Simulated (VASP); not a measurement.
Input of a VASP 6.6.1 run:

Contents of INCAR:

```
SYSTEM = SiO2
ALGO = Normal
EDIFF = 1E-6
ENCUT = 600
GGA = PE
GGA_COMPAT = .False.
ISIF = 2
ISMEAR = 0
ISYM = 0
IVDW = 12
LASPH = .True.
LCHARG = .False.
LREAL = .False.
LWAVE = .False.
NBANDS = 34
NELM = 120
PREC = Accurate
SIGMA = 0.05
```

Contents of KPOINTS:

```
Automatic mesh
0
Gamma
  6 6 4
  0.5 0.5 0.5
```

The input POSCAR:

```
SiO2
1.0
    4.9152816797      0.0000000000      0.0000000000
   -2.4576408399      4.2567588014      0.0000000000
    0.0000000000      0.0000000000      5.0154308799
Si O
3 6
Direct
    0.4661190445      0.0000000000      0.6666666667
    0.0000000000      0.4661190445      0.3333333333
    0.5338809555      0.5338809555      0.0000000000
    0.2739841229      0.4101484779      0.2202283379
    0.5898515221      0.8638356450      0.8868950046
    0.1361643550      0.7260158771      0.5535616712
    0.4101484779      0.2739841229      0.7797716621
    0.8638356450      0.5898515221      0.1131049954
    0.7260158771      0.1361643550      0.4464383288
```

Potentials or basis: VASP PAW PBE potentials, release 64 (Si, O).

The run is started by

```console
$ cat potpaw_PBE.64/Si/POTCAR potpaw_PBE.64/O/POTCAR > POTCAR
$ mpirun -np 1 vasp_std > vasp.out
```

**Question.** What does it give for the pressure?

**Answer.** 17.3 GPa.

**Question.** What does it give for the dispersion energy per atom?

**Answer.** -0.156 eV.

**Question.** What does it give for the largest force?

**Answer.** 1.904 eV/Å.

**Question.** Estimate the band gap on the k mesh.

**Answer.** 6.61 eV (least direct gap 6.71 eV).

Stress tensor (GPa, compression positive):
```
13.13  0.00  0.00
 0.00 13.13  0.00
 0.00  0.00 25.79
```

Caveat: the stress differs along the axes, from 13 to 26 GPa; a shifted mesh leaves out Γ, where band edges can lie; forces of over 1 eV/Å act on the atoms, so gaps and moduli don't describe the material at rest. Expect the measured gap to be larger: semilocal functionals such as PBE lack the derivative discontinuity.

Time and hardware: the PBE+D3(BJ) single point behind this (9 atoms in its input) took 19 min (wall time) on one MPI rank of virtual AMD Turin. The host was shared, so the time is rough.
